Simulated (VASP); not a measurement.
## CdTe: single point with PBEsol

CdTe, a slab with vacuum:

```
Cd Te
1.0
     6.49054    0.00000    0.00000
     0.00000    4.58950    0.00000
     0.00000    0.00000   36.20106
Cd Te
7 7
Direct
  0.56060 0.50000 0.32632
  0.98118 0.00000 0.36979
  0.48931 0.50000 0.43754
  0.98515 0.00000 0.50000
  0.48931 0.50000 0.56246
  0.98118 0.00000 0.63021
  0.56059 0.50000 0.67368
  0.75964 0.00000 0.30386
  0.23284 0.50000 0.37469
  0.74092 0.00000 0.43572
  0.23589 0.50000 0.50000
  0.74092 0.00000 0.56428
  0.23284 0.50000 0.62531
  0.75963 0.00000 0.69614
```

| Item | Value |
| --- | --- |
| Program | VASP 6.6.1 |
| Task | single point |
| Functional | PBEsol |
| Potentials or basis | VASP PAW PBE potentials, release 64 (Cd, Te) |
| Cutoff | 400 eV |
| k mesh | 4 × 6 × 1 |
| Occupations | gaussian, width 0.05 eV |
| Spin | no spin polarisation |
| Dipole correction | yes |
| Further INCAR settings | ALGO = Normal; EDIFF = 1e-06; NBANDS = 76; NELMDL = -8 |

```json
{
 "Largest force": "0.037 eV/Å",
 "Band gap on the k mesh": "1.14 eV"
}
```

Forces in eV/Å, atoms in the order of the input:
```
Cd  -0.001  0.000 -0.003
Cd  -0.007  0.000  0.020
Cd   0.005  0.000  0.002
Cd   0.003  0.000  0.000
Cd   0.005  0.000 -0.002
Cd  -0.007  0.000 -0.020
Cd  -0.001  0.000  0.003
Te   0.008  0.000 -0.036
Te  -0.007  0.000  0.000
Te   0.002  0.000 -0.015
Te  -0.002  0.000  0.000
Te   0.002  0.000  0.015
Te  -0.007  0.000  0.000
Te   0.008  0.000  0.036
```

Levels at points of the mesh, in eV from the valence-band top:
```
           k point  band 61  band 62  band 63  band 64  band 65  band 66
(0.00, 0.00, 0.00)    -0.18    -0.10     0.00     1.14     1.85     2.32
(0.50, 0.00, 0.00)    -0.69    -0.68    -0.61     1.84     1.89     2.22
(0.00, 0.50, 0.00)    -1.04    -0.98    -0.82     2.02     2.22     2.67
(0.50, 0.50, 0.00)    -0.92    -0.70    -0.66     1.95     2.19     2.56
```

Run time: 40 min on 1 thread of Intel Xeon 8259CL, on a shared host, peak memory 0.94 GiB.

Caveat: the PAW data sets were made with another functional, which shifts forces and pressure a little; spin-orbit coupling is left out, which moves the levels of the heavy elements.
